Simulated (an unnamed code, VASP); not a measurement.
Two plane-wave programs on SnO2

```xyz
6
Lattice="4.8913 0.0000 0.0000 0.0000 4.8913 0.0000 0.0000 0.0000 3.2805" Properties=species:S:1:pos:R:3 pbc="T T T"
Sn    2.4457    2.4457    1.6403
Sn    0.0000    0.0000    0.0000
O     1.5049    1.5050    0.0000
O     3.9506    0.9407    1.6403
O     0.9408    3.9507    1.6403
O     3.3864    3.3863    0.0000
```

Alike in both runs: functional PBE; k mesh 6 × 6 × 10; occupations gaussian, width 0.05 eV; no spin polarisation.

The unnamed code relaxed the structure, and its values are those at the end. VASP's run is a single point on that final structure, the one shown.

|  | VASP | unnamed code |
| --- | --- | --- |
| version | VASP 6.6.1 | unnamed code |
| potentials or method | VASP PAW PBE potentials, release 64 (Sn_d, O) | scalar-relativistic, plane waves, PAW |
| plane-wave cutoff (eV) | 520 | 520 |
| valence electrons in the cell | 52 | 52 |

|  | VASP | unnamed code | unnamed code less VASP |
| --- | --- | --- | --- |
| gap on the k mesh at the Fermi level (eV) | 0.28 | 0.30 | +0.015 |
| least direct gap on the mesh (eV) | 0.28 | 0.30 | +0.015 |
| pressure (GPa) | -5.7 | -6.2 | -0.52 |
| rms of the force components (eV/Å) | 0.010 | 0.000 | -0.0094 |

With one functional, cell and mesh, what is left measures potentials, basis and numerics. The unnamed code's warnings: stress scf threshold loose.

Cost of the runs:

|  | unnamed code | VASP |
| --- | --- | --- |
| wall time | 8.6 s | not given |
| run on | 2 threads | 1 core |
| processor | AMD EPYC 9R45 (Zen 5) | Intel Xeon Platinum 8488C (Sapphire Rapids) |
| launch command | `dft run input.yaml --threads 2 --pin off --max-ram 4096MiB --backend cpu --events-out ev --progress --plain --runs-dir out` | `mpirun -np 1 vasp_std > vasp.out` |

Each run was timed once on a shared host, so it is rough. The unnamed code's time covers its whole relaxation, of 3 steps. The unnamed code was a development build.
